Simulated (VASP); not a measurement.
# K3CO (Pm-3m) in VASP: notebook

K3CO is run at these levels: PBE; tasks: single point, relaxation of cell and atoms.

Everything below comes from runs of VASP 6.6.1. Logs are shortened: lines on timing, memory, paths and dates and some standing lists are left out, and cuts for length are marked.

## (1) The cell of the first run

The structure is cubic, space group Pm-3m (No. 221). The conventional cell has a = 4.345 Å, b = 4.345 Å, c = 4.345 Å, α = 90.00°, β = 90.00°, γ = 90.00°. K (site symmetry 4/mmm) has 2 O at 2.17 Å within 2.9 Å. Within 4.0 Å of C (site symmetry m-3m) lie 12 K at 3.07 Å and 8 O at 3.76 Å. O (site symmetry m-3m) has 6 K at 2.17 Å within 2.9 Å.

## (2) Single point, PBE

Input file INCAR:

```
SYSTEM = K3CO
ALGO = Normal
EDIFF = 1E-6
ENCUT = 520
GGA = PE
ISIF = 2
ISMEAR = 0
LASPH = .TRUE.
LCHARG = .TRUE.
LELF = .TRUE.
LREAL = .FALSE.
LVHAR = .TRUE.
LWAVE = .FALSE.
NBANDS = 26
NELM = 100
PREC = Accurate
SIGMA = 0.1
```

Input file KPOINTS:

```
k-points
0
G
  5 5 5
  0 0 0
```

Input file POSCAR:

```
K3CO
1.0
    4.3447987091      0.0000000000      0.0000000000
    0.0000000000      4.3447987091      0.0000000000
    0.0000000000      0.0000000000      4.3447987091
K C O
3 1 1
Direct
    0.0000000000      0.0000000000      0.5000000000
    0.0000000000      0.5000000000      0.0000000000
    0.5000000000      0.0000000000      0.0000000000
    0.5000000000      0.5000000000      0.5000000000
    0.0000000000      0.0000000000      0.0000000000
```

Potentials or basis: VASP PAW PBE potentials, release 64 (K_sv, C, O).

On the command line:

```sh
cat potpaw_PBE.64/K_sv/POTCAR potpaw_PBE.64/C/POTCAR potpaw_PBE.64/O/POTCAR > POTCAR
mpirun -np 1 vasp_std > vasp.out
```

OUTCAR:

```text
SYSTEM = K3CO
   EDIFF = 1E-6
   ENCUT = 520
   GGA = PE
   ISIF = 2
   ISMEAR = 0
   LASPH = .TRUE.
   LREAL = .FALSE.
   NELM = 100
   PREC = Accurate

 ion  position               nearest neighbor table
   1  0.000  0.000  0.500-   5 2.17   5 2.17   2 3.07   2 3.07   3 3.07   3 3.07   2 3.07   2 3.07
                             3 3.07   3 3.07
   2  0.000  0.500  0.000-   5 2.17   5 2.17   1 3.07   1 3.07   1 3.07   3 3.07   3 3.07   1 3.07
                             3 3.07   3 3.07
   3  0.500  0.000  0.000-   5 2.17   5 2.17   1 3.07   1 3.07   2 3.07   1 3.07   2 3.07   2 3.07
                             1 3.07   2 3.07
   4  0.500  0.500  0.500-
   5  0.000  0.000  0.000-   1 2.17   2 2.17   3 2.17   1 2.17   2 2.17   3 2.17

  LATTYP: Found a simple cubic cell.
 ALAT       =     4.3447987091

  Lattice vectors:

 A1 = (   4.3447987091,   0.0000000000,   0.0000000000)
 A2 = (   0.0000000000,   4.3447987091,   0.0000000000)
 A3 = (   0.0000000000,   0.0000000000,   4.3447987091)

Analysis of symmetry for initial positions (statically):
=====================================================================
 Subroutine PRICEL returns:
 Original cell was already a primitive cell.

 Routine SETGRP: Setting up the symmetry group for a
 simple cubic supercell.

 Subroutine GETGRP returns: Found 48 space group operations
 (whereof 48 operations were pure point group operations)
 out of a pool of 48 trial point group operations.

The static configuration has the point symmetry O_h .

Analysis of symmetry for dynamics (positions and initial velocities):
=====================================================================
 Subroutine PRICEL returns:
 Original cell was already a primitive cell.

 Routine SETGRP: Setting up the symmetry group for a
 simple cubic supercell.

 Subroutine GETGRP returns: Found 48 space group operations
 (whereof 48 operations were pure point group operations)
 out of a pool of 48 trial point group operations.

The dynamic configuration has the point symmetry O_h .

 Subroutine INISYM returns: Found 48 space group operations
 (whereof 48 operations are pure point group operations),
 and found     1 'primitive' translations

----------------------------------------------------------------------------------------

                                     Primitive cell

  volume of cell :      82.0180

  direct lattice vectors                    reciprocal lattice vectors
     4.344798709  0.000000000  0.000000000     0.230160260  0.000000000  0.000000000
     0.000000000  4.344798709  0.000000000     0.000000000  0.230160260  0.000000000
     0.000000000  0.000000000  4.344798709     0.000000000  0.000000000  0.230160260

  length of vectors
     4.344798709  4.344798709  4.344798709     0.230160260  0.230160260  0.230160260

  position of ions in fractional coordinates (direct lattice)
     0.000000000  0.000000000  0.500000000
     0.000000000  0.500000000  0.000000000
     0.500000000  0.000000000  0.000000000
     0.500000000  0.500000000  0.500000000
     0.000000000  0.000000000  0.000000000

  ion indices of the primitive-cell ions
   primitive index   ion index
                 1           1
                 2           2
                 3           3
                 4           4
                 5           5

----------------------------------------------------------------------------------------

 KPOINTS: k-points

Automatic generation of k-mesh.
 Grid dimensions read from file:
 generate k-points for:    5    5    5

 Generating k-lattice:

  Cartesian coordinates                     Fractional coordinates (reciprocal lattice)
     0.046032052  0.000000000  0.000000000     0.200000000  0.000000000  0.000000000
     0.000000000  0.046032052  0.000000000     0.000000000  0.200000000  0.000000000
     0.000000000  0.000000000  0.046032052     0.000000000  0.000000000  0.200000000

  Length of vectors
     0.046032052  0.046032052  0.046032052

  Shift w.r.t. Gamma in fractional coordinates (k-lattice)
     0.000000000  0.000000000  0.000000000

 Subroutine IBZKPT returns following result:
 ===========================================

 Found     10 irreducible k-points:

 Following reciprocal coordinates:
            Coordinates               Weight
  0.000000  0.000000  0.000000      1.000000
  0.200000  0.000000  0.000000      6.000000
  0.400000  0.000000  0.000000      6.000000
  0.200000  0.200000  0.000000     12.000000
  0.400000  0.200000  0.000000     24.000000
  0.400000  0.400000  0.000000     12.000000
  0.200000  0.200000  0.200000      8.000000
  0.400000  0.200000  0.200000     24.000000
  0.400000  0.400000  0.200000     24.000000
  0.400000  0.400000  0.400000      8.000000
   k-points           NKPTS =     10   k-points in BZ     NKDIM =     10   number of bands    NBANDS=     26
   number of dos      NEDOS =    301   number of ions     NIONS =      5
   total plane-waves  NPLWV =  32768
   dimension x,y,z NGX =    32 NGY =   32 NGZ =   32
   dimension x,y,z NGXF=    64 NGYF=   64 NGZF=   64
   ions per type =               3   1   1
   NGX,Y,Z   is equivalent  to a cutoff of  12.24, 12.24, 12.24 a.u.
   NGXF,Y,Z  is equivalent  to a cutoff of  24.49, 24.49, 24.49 a.u.
 SYSTEM =  K3CO
   PREC   = accura    normal or accurate (medium, high low for compatibility)
   ISTART =      0    job   : 0-new  1-cont  2-samecut
   ICHARG =      2    charge: 1-file 2-atom 10-const
   ISPIN  =      1    spin polarized calculation?
   LNONCOLLINEAR =      F non collinear calculations
   LSORBIT =      F    spin-orbit coupling
   LASPH  =      T    aspherical Exc in radial PAW
   ENCUT  =  520.0 eV  38.22 Ry    6.18 a.u.   8.08  8.08  8.08*2*pi/ulx,y,z
   NELM   =    100;   NELMIN=  2; NELMDL= -5     # of ELM steps
   EDIFF  = 0.1E-05   stopping-criterion for ELM
   LREAL  =      F    real-space projection
   EDIFFG = 0.1E-04   stopping-criterion for IOM
   NSW    =      0    number of steps for IOM
   IBRION =     -1    ionic relax: 0-MD 1-quasi-New 2-CG
   NFREE  =      0    steps in history (QN), initial steepest desc. (CG)
   ISIF   =      2    stress and relaxation
   ISYM   =      2    0-nonsym 1-usesym 2-fastsym
   POTIM  = 0.5000    time-step for ionic-motion
   TEBEG  =    0.0;   TEEND  =   0.0 temperature during run
   PSTRESS=    0.0 pullay stress
   NELECT =      37.0000    total number of electrons
   NUPDOWN=      -1.0000    fix difference up-down
   EMIN   =  10.00;   EMAX   =-10.00  energy-range for DOS
   EFERMI =   0.00;   METHOD = LEGACY
   ISMEAR =     0;   SIGMA  =   0.10  broadening in eV -4-tet -1-fermi 0-gaus
   EFERMI_NEDOS =   21; number of points for ismear=-14 and -15
   IALGO  =     38    algorithm
   IMIX   =      4    mixing-type and parameters
     AMIX     =   0.40;   BMIX     =  1.00
     AMIX_MAG =   1.60;   BMIX_MAG =  1.00
  volume/ion in A,a.u.               =      16.40       110.70
  Fermi-wavevector in a.u.,A,eV,Ry     =   1.255565  2.372673 21.448803  1.576443
  Thomas-Fermi vector in A             =   2.389315
   LORBIT       =      0    0 simple, 1 ext, 2 COOP (PROOUT), +10 PAW based schemes
   GGA     = PE    functional components
   LHFCALC =     F    Hartree Fock is set to
   AEXX    =    0.0000 exact exchange contribution
   IVDW    =     0    specifies the selected vdW correction
   LEPSILON=     F    determine dielectric tensor
   LRPA    =     F    only Hartree local field effects (RPA)
 non-spin polarized calculation
 Gauss-broadening in eV      SIGMA  =   0.10
  energy-cutoff  :      520.00
  volume of cell :       82.02
 maximum number of plane-waves:      2230
   NGX = 17   NGY = 17   NGZ = 17

 number of electron      37.0000003 magnetization

 Free energy of the ion-electron system (eV)
  ---------------------------------------------------
  ext. energy  EPLUGINS =         0.00000000
  ---------------------------------------------------
  free energy    TOTEN  =       -10.79311156 eV

  energy without entropy =      -10.73787608  energy(sigma->0) =      -10.76549382

 E-fermi :   1.8410     XC(G=0):  -9.7815

 val. band max:        1.8288345330   @ k =   0.4000   0.0000   0.0000
 cond. band min:       1.8584276625   @ k =   0.2000   0.2000   0.0000
 fundamental gap:      0.0295931295
 Fermi energy:         1.8409502753

 k-point     1 :       0.0000    0.0000    0.0000
  band No.  band energies     occupation
      1     -27.6135      2.00000
      2     -26.8922      2.00000
      3     -26.8922      2.00000
      4     -14.3760      2.00000
      5     -11.9474      2.00000
      6     -11.9474      2.00000
[... 18 lines left out ...]
     25       6.8249      0.00000
     26       6.8249      0.00000

 k-point     2 :       0.2000    0.0000    0.0000
  band No.  band energies     occupation
      1     -27.5543      2.00000
      2     -26.9492      2.00000
      3     -26.8907      2.00000
      4     -14.7648      2.00000
      5     -11.8577      2.00000
      6     -11.8577      2.00000
[... 18 lines left out ...]
     25       7.5074      0.00000
     26       7.5074      0.00000

 k-point     3 :       0.4000    0.0000    0.0000
  band No.  band energies     occupation
      1     -27.4195      2.00000
      2     -27.0805      2.00000
      3     -26.8882      2.00000
      4     -15.2070      2.00000
      5     -11.6717      2.00000
      6     -11.6717      2.00000
[... 18 lines left out ...]
     25       9.1145      0.00000
     26       9.1145      0.00000

 k-point     4 :       0.2000    0.2000    0.0000
  band No.  band energies     occupation
      1     -27.4981      2.00000
      2     -26.9687      2.00000
      3     -26.9213      2.00000
      4     -15.1042      2.00000
      5     -11.7654      2.00000
      6     -11.5048      2.00000
[... 18 lines left out ...]
     25       7.7801      0.00000
     26       8.2551      0.00000

 k-point     5 :       0.4000    0.2000    0.0000
  band No.  band energies     occupation
      1     -27.3687      2.00000
      2     -27.0791      2.00000
      3     -26.9305      2.00000
      4     -15.5159      2.00000
      5     -11.5694      2.00000
      6     -11.4380      2.00000
[... 18 lines left out ...]
     25       9.1132      0.00000
     26       9.5511      0.00000

 k-point     6 :       0.4000    0.4000    0.0000
  band No.  band energies     occupation
      1     -27.2457      2.00000
      2     -27.0884      2.00000
      3     -27.0283      2.00000
      4     -15.9094      2.00000
      5     -11.6492      2.00000
      6     -11.3312      2.00000
[... 18 lines left out ...]
     25       9.3033      0.00000
     26      10.0742      0.00000

 k-point     7 :       0.2000    0.2000    0.2000
  band No.  band energies     occupation
      1     -27.4459      2.00000
      2     -26.9668      2.00000
      3     -26.9668      2.00000
      4     -15.4129      2.00000
      5     -11.4616      2.00000
      6     -11.4436      2.00000
[... 18 lines left out ...]
     25       8.3484      0.00000
     26       8.3484      0.00000

 k-point     8 :       0.4000    0.2000    0.2000
  band No.  band energies     occupation
      1     -27.3245      2.00000
      2     -27.0776      2.00000
      3     -26.9638      2.00000
      4     -15.8035      2.00000
      5     -11.4644      2.00000
      6     -11.2908      2.00000
[... 18 lines left out ...]
     25       9.2886      0.00000
     26       9.5516      0.00000

 k-point     9 :       0.4000    0.4000    0.2000
  band No.  band energies     occupation
      1     -27.2181      2.00000
      2     -27.0860      2.00000
      3     -27.0415      2.00000
      4     -16.1811      2.00000
      5     -11.6198      2.00000
      6     -11.3056      2.00000
[... 18 lines left out ...]
     25       9.3305      0.00000
     26       9.4823      0.00000

 k-point    10 :       0.4000    0.4000    0.4000
  band No.  band energies     occupation
      1     -27.1541      2.00000
      2     -27.0822      2.00000
      3     -27.0822      2.00000
      4     -16.5483      2.00000
      5     -11.5891      2.00000
      6     -11.5354      2.00000
[... 18 lines left out ...]
     25       9.5528      0.00000
     26       9.5528      0.00000

------------------------ aborting loop because EDIFF is reached ----------------------------------------

  FORCE on cell =-STRESS in cart. coord.  units (eV):
  Direction    XX          YY          ZZ          XY          YZ          ZX
  --------------------------------------------------------------------------------------
  -------------------------------------------------------------------------------------
  Total       15.9317564     15.9317564     15.9317564      0.0000000      0.0000000      0.0000000
  in kB      311.2183940    311.2183940    311.2183940      0.0000000      0.0000000      0.0000000
  external PRESSURE =     311.2183940 kB  Pullay stress =       0.0000000 kB

 VOLUME and BASIS-vectors are now :
 -----------------------------------------------------------------------------
  energy-cutoff  :      520.00
  volume of cell :       82.02
      direct lattice vectors                 reciprocal lattice vectors
     4.344798709  0.000000000  0.000000000     0.230160260  0.000000000  0.000000000
     0.000000000  4.344798709  0.000000000     0.000000000  0.230160260  0.000000000
     0.000000000  0.000000000  4.344798709     0.000000000  0.000000000  0.230160260

 POSITION                                       TOTAL-FORCE (eV/Angst)
 -----------------------------------------------------------------------------------
      0.00000      0.00000      2.17240         0.000000      0.000000      0.000000
      0.00000      2.17240      0.00000         0.000000      0.000000      0.000000
      2.17240      0.00000      0.00000         0.000000      0.000000      0.000000
      2.17240      2.17240      2.17240         0.000000      0.000000      0.000000
      0.00000      0.00000      0.00000         0.000000      0.000000      0.000000
 -----------------------------------------------------------------------------------
    total drift:                                0.000000      0.000000     -0.000000

  FREE ENERGIE OF THE ION-ELECTRON SYSTEM (eV)
  ---------------------------------------------------
  free  energy   TOTEN  =       -10.7931115589 eV

  energy  without entropy=      -10.7378760777  energy(sigma->0) =      -10.76549382
```

It took 27 s on 1 thread of Intel Xeon 8481C, shared host; peak memory 0.18 GiB.

Results:

```yaml
Free_energy: -10.7931 eV
Pressure: 31.1 GPa
Band_gap_on_the_k_mesh: zero (an odd number of electrons rules out a gap without spin polarisation)
```

Levels at points of the mesh, in eV from the Fermi level:
| k point | band 14 | band 15 | band 16 | band 17 | band 18 | band 19 | band 20 | band 21 | band 22 | band 23 |
| --- | --- | --- | --- | --- | --- | --- | --- | --- | --- | --- |
| (0.00, 0.00, 0.00) | -8.32 | 0.16 | 0.16 | 0.16 | 0.57 | 0.57 | 0.57 | 3.97 | 3.97 | 4.54 |

Caveat: the cell stands under pressure.

(Part 1 of 2 ends here.)

The gap in the log of VASP goes by the Fermi energy; the results here count the filled bands.